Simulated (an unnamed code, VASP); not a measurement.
# Two plane-wave programs on SnO2

```
Sn O
1.0
     4.77983    0.00000    0.00000
     0.00000    4.77985    0.00000
     0.00000    0.00000    3.03902
Sn O
2 4
Direct
  0.50000 0.50000 0.50000
  0.00000 0.00000 0.00000
  0.28549 0.32054 0.00000
  0.78549 0.17946 0.50000
  0.21451 0.82054 0.50000
  0.71451 0.67946 0.00000
```

Alike in both runs: functional PBE; k mesh 6 × 6 × 10; occupations gaussian, width 0.05 eV; no spin polarisation.

The unnamed code relaxed the structure, and its values are those at the end. VASP's run is a single point on that final structure, the one shown.

```csv
,VASP,unnamed code
version,VASP 6.6.1,unnamed code
potentials or method,"VASP PAW PBE potentials, release 64 (Sn_d, O)","scalar-relativistic, plane waves, PAW"
plane-wave cutoff (eV),520,520
valence electrons in the cell,52,52
```

VASP gave:

| Quantity | Value |
| --- | --- |
| gap on the k mesh at the Fermi level (eV) | 1.74 |
| least direct gap on the mesh (eV) | 1.74 |
| pressure (GPa) | 20.1 |
| rms of the force components (eV/Å) | 0.016 |

Question: What did the unnamed code give for the same quantities?

Answer: gap on the k mesh at the Fermi level (eV): 1.75; least direct gap on the mesh (eV): 1.75; pressure (GPa): 19.3; rms of the force components (eV/Å): 0.001.

The unnamed code's warnings: stress scf threshold loose.

How long it took:

- unnamed code: 26 s of wall time on 2 threads of an AMD EPYC 9R45 (Zen 5), started by `dft run input.yaml --threads 2 --pin off --max-ram 4096MiB --backend cpu --events-out ev --progress --plain --runs-dir out`.

Each run was timed once on a shared host, so it is rough. The unnamed code's time covers its whole relaxation, of 12 steps. The unnamed code was a development build.
